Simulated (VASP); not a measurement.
TiH2: single point with PBEsol

Crystal: TiH2.

```xyz
3
Lattice="-1.5542 1.5542 1.9664 1.5542 -1.5542 1.9664 1.5542 1.5542 -1.9664" Properties=species:S:1:pos:R:3 pbc="T T T"
Ti    0.0000    0.0000    0.0000
H     0.0000    1.5542    0.9832
H     1.5542    0.0000    0.9832
```

```json
{
  "Program": "VASP 6.6.1",
  "Task": "single point",
  "Functional": "PBEsol",
  "Potentials or basis": "VASP PAW PBE potentials, release 64 (Ti_sv, H)",
  "Cutoff": "520 eV",
  "k mesh": "18 × 18 × 18",
  "Occupations": "gaussian, width 0.1 eV",
  "Spin": "no spin polarisation"
}
```

```json
{
 "Pressure": "16.8 GPa",
 "Band gap on the k mesh": "zero (bands 7 and 8 overlap by 0.76 eV)"
}
```

Levels at points of the mesh, in eV from the Fermi level:
```csv
k point,band 5,band 6,band 7,band 8,band 9,band 10
"(0.00, 0.00, 0.00)",-11.16,-0.45,-0.45,0.14,1.05,1.29
"(0.50, 0.00, 0.00)",-7.82,-5.12,-0.67,0.36,2.51,3.00
"(0.50, 0.50, 0.00)",-6.03,-5.67,-3.52,2.52,2.79,3.21
"(0.50, 0.50, 0.50)",-7.18,-3.96,-3.41,2.89,2.94,2.94
```

It took 48 s on 1 thread of Intel(R) Xeon(R) Platinum 8559C (Emerald Rapids), with other jobs on the host, peak memory 0.24 GiB.

Caveat: the cell stands under pressure; the PAW data sets were made with another functional, which shifts forces and pressure a little.
